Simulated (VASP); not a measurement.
Set up this calculation in VASP 6.6.1, as the native input.

- Task: single point
- Functional: PBE
- Potentials or basis: VASP PAW PBE potentials, release 64 (Fe)
- Cutoff: 520 eV
- k mesh: 17 × 17 × 1
- Occupations: fermi-dirac, width 0.1 eV
- Spin: collinear spin, ferromagnetic start
- Starting moments: [2.5, 2.5, 2.5, 2.5, 2.5, 2.5, 2.5] μB
- Dipole correction: yes
- Further INCAR settings: ALGO = Normal; EDIFF = 1e-07; NBANDS = 41

The structure of Fe lies in POSCAR:

```
Fe
1.0
    2.4520239110      0.0000000000      0.0000000000
   -0.8173413037      2.3117903135      0.0000000000
    0.0000000000      0.0000000000     28.0124000000
Fe
7
Direct
    0.0000000000      0.0000000000      0.2857892737
    0.5000000000      0.5000000000      0.3570597879
    0.0000000000      0.0000000000      0.4288055325
    0.5000000000      0.5000000000      0.5000000007
    0.0000000000      0.0000000000      0.5711944680
    0.5000000000      0.5000000000      0.6429402121
    0.0000000000      0.0000000000      0.7142107252
```

One way to write it, as run:

INCAR

```
PREC = Accurate
ENCUT = 520
EDIFF = 1E-7
ISMEAR = -1
SIGMA = 0.1
LREAL = False
LASPH = True
NELM = 150
ALGO = Normal
ISIF = 2
LWAVE = False
LCHARG = False
ISPIN = 2
MAGMOM = 2.5 2.5 2.5 2.5 2.5 2.5 2.5
LORBIT = 11
LMAXMIX = 4
LDIPOL = True
IDIPOL = 3
DIPOL = 0.5 0.5 0.500
GGA = PE
NBANDS = 41
KPAR = 4
```

KPOINTS

```
regular mesh
0
Gamma
  17 17 1
```

Potentials or basis: VASP PAW PBE potentials, release 64 (Fe).

The run is started by

```console
$ cat potpaw_PBE.64/Fe/POTCAR > POTCAR
$ mpirun -np 4 vasp_std > vasp.out
```

It gave:

```
Largest force                                         : 0.011 eV/Å
Net moment                                            : 16.22 μB per cell
Site moments                                          : Fe +2.55, +2.27, +2.17, +2.14 (each value once) μB
Valence electrons inside the program's atomic spheres : Fe 7.10, 7.27, 7.28 (each value once)
```

Caveat: the highest band is partly filled, so the run has too few bands.

It took 16 min on 4 MPI ranks on Intel(R) Xeon(R) Platinum 8259CL CPU @ 2.50GHz (Skylake/Cascade Lake), with other jobs on the host, peak memory 0.79 GiB a rank.
